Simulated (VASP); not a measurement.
Wanted: the native input for a VASP 6.6.1 run.

- Task: relaxation of cell and atoms
- Functional: r2SCAN
- Potentials or basis: VASP PAW PBE potentials, release 64 (C)
- Cutoff: 600 eV
- k mesh: 18 × 18 × 18
- Occupations: gaussian, width 0.02 eV
- Spin: no spin polarisation
- Dipole correction: no
- Further INCAR settings: ALGO = Normal; EDIFF = 1e-06; IBRION = 2; EDIFFG = -0.005; NSW = 100; ISIF = 3

C:

```xyz
2
Lattice="1.2279 0.7089 3.4694 -1.2279 0.7089 3.4694 0.0000 -1.4179 3.4694" Properties=species:S:1:pos:R:3 pbc="T T T"
C     0.0000    0.0000    8.6743
C     0.0000    0.0000    1.7340
```

One way to write it, as run:

POSCAR

```
C
1.0
    1.2278943174      0.7089251147      3.4694429615
   -1.2278943174      0.7089251147      3.4694429615
    0.0000000000     -1.4178502294      3.4694429615
C
2
Direct
    0.8334007609      0.8334007609      0.8334007609
    0.1665992391      0.1665992391      0.1665992391
```

INCAR.step1

```
SYSTEM = C
PREC = Accurate ; ENCUT = 600
ISMEAR = 0 ; SIGMA = 0.02
LREAL = .False. ; LASPH = .True.
NELM = 80 ; GGA = PE
ALGO = Normal ; EDIFF = 1E-4
LWAVE = .True. ; LCHARG = .False.
```

INCAR.step2

```
SYSTEM = C
PREC = Accurate ; ENCUT = 600
EDIFF = 1E-6 ; ISMEAR = 0
SIGMA = 0.02 ; LREAL = .False.
LASPH = .True. ; NELM = 80
ALGO = Normal ; ISIF = 3
LWAVE = .False. ; LCHARG = .False.
METAGGA = R2SCAN ; LMIXTAU = .True.
IBRION = 2 ; NSW = 100
EDIFFG = -0.005 ; ISTART = 1
```

KPOINTS

```
Automatic mesh
0
Gamma
  18 18 18
  0 0 0
```

Potentials or basis: VASP PAW PBE potentials, release 64 (C).

Launch:

```sh
$ cat potpaw_PBE.64/C/POTCAR > POTCAR
$ cp INCAR.step1 INCAR
$ mpirun -np 1 vasp_std > vasp.out
$ cp INCAR.step2 INCAR
$ mpirun -np 1 vasp_std > vasp.out
```

Results of the run:

```json
{
 "Relaxed volume": "9.07 Å³/atom",
 "Relaxed cell": "a = 3.748 Å, b = 3.748 Å, c = 3.748 Å, α = 38.27°, β = 38.27°, γ = 38.27°",
 "Space group after relaxing (to 0.1 Å)": "R-3m (No. 166)",
 "Energy gained by relaxing": "0.0 meV/atom",
 "Ionic steps": "6",
 "Pressure after relaxing": "0.0 GPa",
 "Largest force after relaxing": "0.003 eV/Å"
}
```

Caveat: the PAW data sets were made with another functional, which shifts forces and pressure a little.

Wall time 20 min on 1 thread of AMD EPYC 9R45 96-Core Processor (Zen 5), with other jobs on the host, peak memory 0.2 GiB.
